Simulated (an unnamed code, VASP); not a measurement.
**GaGeO4 in VASP and in the unnamed code**

```
Ga Ge O
1.0
     2.88966    0.00000    0.00000
    -1.44483    2.50252    0.00000
     0.00000    0.00000   10.63766
Ga Ge O
1 1 4
Direct
  0.00000 0.00000 0.50000
  0.66667 0.33333 0.00000
  0.66667 0.33333 0.60151
  0.00000 0.00000 0.89116
  0.00000 0.00000 0.10884
  0.66667 0.33333 0.39849
```

Change from the starting cell: species swapped into the NbWSe4 type (P-6m2, No. 187).

Alike in both runs: task relaxation of cell and atoms; functional PBE; k mesh 12 × 12 × 4; occupations gaussian, width 0.1 eV; no spin polarisation.

|  | VASP | unnamed code |
| --- | --- | --- |
| version | VASP 6.6.1 | unnamed code |
| potentials or method | VASP PAW PBE potentials, release 64 (Ga_d, Ge_d, O) | scalar-relativistic, plane waves, PAW |
| plane-wave cutoff (eV) | 600 | 420 |
| valence electrons in the cell | 51 | 51 |

|  | VASP | unnamed code | unnamed code less VASP |
| --- | --- | --- | --- |
| gap on the k mesh at the Fermi level, each at its own relaxed structure (eV) | none | none | - |
| relaxed volume (Å³/atom) | 12.86 | 13.58 | +0.721 |
| relaxed length of the cell vector where the two differ most in proportion (Å) | 10.649 | 11.272 | +0.6235 |

A gap of «none» marks a metal or a gap that the smearing closes. One of these differences is far larger than is usual between the two programs; its cause wasn't traced.

Run times:

- unnamed code: 10 min of wall time on 1 thread of an Intel Xeon at 2.5 GHz (Skylake/Cascade Lake), started by `dft run input.yaml --threads 1 --pin off --max-ram 2560MiB --backend cpu --events-out ev --progress --plain --runs-dir out`.

Each time is that of a single run on a shared host, so it is rough. The unnamed code's time covers its whole relaxation, of 21 steps. The unnamed code was a development build. These times show the scale of the cost.
